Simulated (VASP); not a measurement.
Crystal: BN.

```
CELL_PARAMETERS angstrom
2.52652 0.00000 0.00000
-1.26326 2.18803 0.00000
0.00000 0.00000 3.15798
ATOMIC_POSITIONS crystal
B 0.33333 0.66667 0.25000
B 0.66667 0.33333 0.75000
N 0.66667 0.33333 0.25000
N 0.33333 0.66667 0.75000
```

- Program: VASP 6.6.1
- Task: relaxation of cell and atoms
- Functional: PBE
- Potentials or basis: VASP PAW PBE potentials, release 64 (B_h, N_h)
- Cutoff: 1330 eV
- k mesh: 12 × 12 × 8
- Occupations: fermi-dirac, width 0.02 eV
- Spin: no spin polarisation

At the start: pressure 211.8 GPa; volume 4.36 Å³/atom.

Q: Where does the relaxation end?

A: Over 15 steps the energy falls by 1889.8 meV/atom and the volume is 7.25 Å³/atom (+66.2 %); space group P6_3/mmc (No. 194, to 0.1 Å) before and after.

Step by step:
| step | energy change (eV) | largest force (eV/Å) | pressure (GPa) | volume (Å³) |
| --- | --- | --- | --- | --- |
| 1 | 0.0000 | 0.0000 | 211.78 | 17.46 |
| 2 | -2.6376 | 0.0000 | -66.72 | 35.94 |
| 3 | -4.7730 | 0.0000 | -19.83 | 25.90 |
| 4 | -6.6181 | 0.0000 | 17.21 | 24.72 |
| 5 | -6.7489 | 0.0000 | 58.15 | 23.86 |
| 6 | -6.8112 | 0.0000 | 46.07 | 24.09 |
| 7 | -7.4343 | 0.0000 | 23.64 | 27.35 |
| 8 | -7.4410 | 0.0000 | 20.66 | 27.92 |
| 9 | -7.4694 | 0.0000 | -16.11 | 30.13 |
| 10 | -7.5589 | 0.0000 | -0.42 | 29.07 |
| 11 | -7.5589 | 0.0000 | -0.04 | 29.05 |
| 12 | -7.5590 | 0.0000 | 0.08 | 29.03 |
| 13 | -7.5591 | 0.0000 | 0.24 | 28.99 |
| 14 | -7.5591 | 0.0000 | -0.30 | 29.03 |
| 15 | -7.5591 | 0.0000 | 0.00 | 29.01 |

Final structure:
```
B N
1.0
     2.51421    0.00000    0.00000
    -1.25711    2.17737    0.00000
     0.00000    0.00000    5.29876
B N
2 2
Direct
  0.33333 0.66667 0.25000
  0.66667 0.33333 0.75000
  0.66667 0.33333 0.25000
  0.33333 0.66667 0.75000
```

Caveat: the volume moved by over 15 % at a fixed basis, so the end points are rough.

Timing: the PBE cell relaxation behind this (4 atoms in its input) took 12 min (wall time) on one MPI rank of Intel Xeon Platinum 8375C (Ice Lake). Command: `mpirun -np 1 vasp_std > vasp.out`. The host was shared with other jobs, which can slow a run.
